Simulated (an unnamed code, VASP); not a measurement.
**One calculation of C, two programs**

```xyz
2
Lattice="2.4373 0.0000 0.0000 -1.2186 2.1107 0.0000 0.0000 0.0000 3.5002" Properties=species:S:1:pos:R:3 pbc="T T T"
C     0.0000    1.3477    0.0000
C     1.2186    0.7631    0.0000
```

Change from the starting cell: mode 6 frozen in at -0.060 Å, equal normal strain along x, y and z -0.0083.

Alike in both runs: task single point; functional PBEsol; dispersion D3(BJ); k mesh 21 × 21 × 12; occupations gaussian, width 0.15 eV; no spin polarisation.

```csv
,VASP,unnamed code
version,VASP 6.6.1,unnamed code
potentials or method,"VASP PAW PBE potentials, release 64 (C)","scalar-relativistic, plane waves, PAW"
plane-wave cutoff (eV),520,520
valence electrons in the cell,8,8
```

The unnamed code gave:

- gap on the k mesh at the Fermi level (eV): none
- pressure (GPa): 13.2
- traceless stress, the component that is largest in VASP (GPa): 21.22
- rms of the force components (eV/Å): 3.409

Problem. Estimate VASP's values.

Solution. gap on the k mesh at the Fermi level (eV): none; pressure (GPa): 13.8; traceless stress, the component that is largest in VASP (GPa): 21.85; rms of the force components (eV/Å): 3.414.

VASP's potentials were made for PBE, not for PBEsol, and the unnamed code warns of the same on its side. Atom by atom the forces differ by 0.005 eV/Å (rms over components). A gap of «none» marks a metal or a gap that the smearing closes.

Run times:

- unnamed code: 26 s of wall time on 1 thread of an Arm Neoverse N1, started by `dft run input.yaml --threads 1 --pin off --max-ram 2048MiB --backend cpu --events-out ev --progress --plain --runs-dir out`.

Each run was timed once on a host shared with other jobs, which can slow it. A run may also have computed things that aren't shown. The unnamed code was a development build.
